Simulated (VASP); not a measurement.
Wanted: the native input for a VASP 6.6.1 run.

```yaml
Task: single point
Functional: PBE
Potentials_or_basis: VASP PAW PBE potentials, release 64 (Sn_d, C)
Cutoff: 600 eV
k_mesh: 5 × 5 × 5
Occupations: gaussian, width 0.2 eV
Spin: no spin polarisation
Dipole_correction: no
Further_INCAR_settings: ALGO = Normal; EDIFF = 1e-06; NBANDS = 23
```

The structure of Sn2C lies in POSCAR:

```
Sn2C
1.0
   -2.3207522347      2.3207522347      3.1578592842
    2.3207522347     -2.3207522347      3.1578592842
    2.3207522347      2.3207522347     -3.1578592842
Sn C
2 1
Direct
    0.8351681107      0.3351681107      0.5000000000
    0.3351681107      0.8351681107      0.5000000000
    0.3340262286      0.3340262286      0.0000000000
```

The cell was generated, and may not be a known phase.

The input as run:

INCAR

```
SYSTEM = Sn2C
ALGO     = Normal         ! electronic algorithm
EDIFF    = 1E-6           ! SCF threshold, eV
ENCUT    = 600            ! plane-wave cutoff, eV
GGA      = PE             ! functional
GGA_COMPAT= .False.      
ISIF     = 2              ! what is computed and relaxed
ISMEAR   = 0              ! smearing method
LASPH    = .True.         ! aspherical terms in the spheres
LCHARG   = .False.        ! write CHGCAR
LREAL    = .False.        ! projectors in reciprocal space
LWAVE    = .False.        ! write WAVECAR
NBANDS   = 23             ! bands
NELM     = 120            ! most SCF steps
PREC     = Accurate       ! precision mode
SIGMA    = 0.2            ! smearing width, eV
```

KPOINTS

```
k-points
0
Gamma
  5 5 5
  0 0 0
```

Potentials or basis: VASP PAW PBE potentials, release 64 (Sn_d, C).

The run is started by

```sh
$ cat potpaw_PBE.64/Sn_d/POTCAR potpaw_PBE.64/C/POTCAR > POTCAR
$ mpirun -np 1 vasp_std > vasp.out
```

Results of the run:

```json
{"Pressure": "0.3 GPa", "Band gap on the k mesh": "zero (bands 16 and 17 overlap by 1.17 eV)"}
```

Caveat: spin-orbit coupling is left out, which moves the levels of the heavy elements.

It took 31 s on 1 thread of Intel(R) Xeon(R) Processor (Emerald Rapids) (shared host), peak memory 0.21 GiB.
